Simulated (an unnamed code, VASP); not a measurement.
Two plane-wave programs on AlO4

```
Al O
1.0
     0.01412    3.77100   -0.03678
    -0.09090   -0.03819    3.75703
     7.50855    0.02677   -0.17959
Al O
2 8
Direct
  0.49249 0.51740 0.24126
  0.49247 0.51737 0.74126
  0.49169 0.51891 0.99099
  0.49170 0.51893 0.49099
  0.99231 0.51563 0.24179
  0.99229 0.51558 0.74179
  0.49236 0.01795 0.24079
  0.49234 0.01793 0.74081
  0.03118 0.93019 0.03516
  0.03117 0.93011 0.53516
```

Change from the starting cell: cell x2, atoms moved at random (sigma 0.15 Å) and cell strained at random (1.5 %), then relaxed without symmetry.

Alike in both runs: functional PBE; k mesh 6 × 6 × 4; occupations gaussian, width 0.2 eV; collinear spin.

The unnamed code relaxed the structure, and its values are those at the end. VASP's run is a single point on that final structure, the one shown.

|  | VASP | unnamed code |
| --- | --- | --- |
| version | VASP 6.6.1 | unnamed code |
| potentials or method | VASP PAW PBE potentials, release 64 (Al, O), cutoff 520 eV | scalar-relativistic, plane waves, PAW |
| valence electrons in the cell | 54 | 54 |

```tsv
	VASP	unnamed code	unnamed code less VASP
gap on the k mesh at the Fermi level (eV)	none	none	-
pressure (GPa)	-0.2	0.0	+0.29
net moment per atom (μB)	1.00	1.00	0.000
size of the moment on the site where the two differ most (μB)	1.64	1.83	+0.193
```

Site moments also hang on the region over which each program counts them. A gap of «none» marks a metal or a gap that the smearing closes.

Time and hardware:

|  | unnamed code | VASP |
| --- | --- | --- |
| wall time | 9.5 min | not given |
| run on | 1 thread | 1 core |
| processor | Intel Xeon at 2.7 GHz | virtual AMD Turin |
| launch command | `dft run input.yaml --threads 1 --pin off --max-ram 2560MiB --backend cpu --events-out ev --progress --plain --runs-dir out` | `mpirun -np 1 vasp_std > vasp.out` |

Each run was timed once on a shared host, so it is rough. The unnamed code's time covers its whole relaxation, of 10 steps. The unnamed code was a development build.
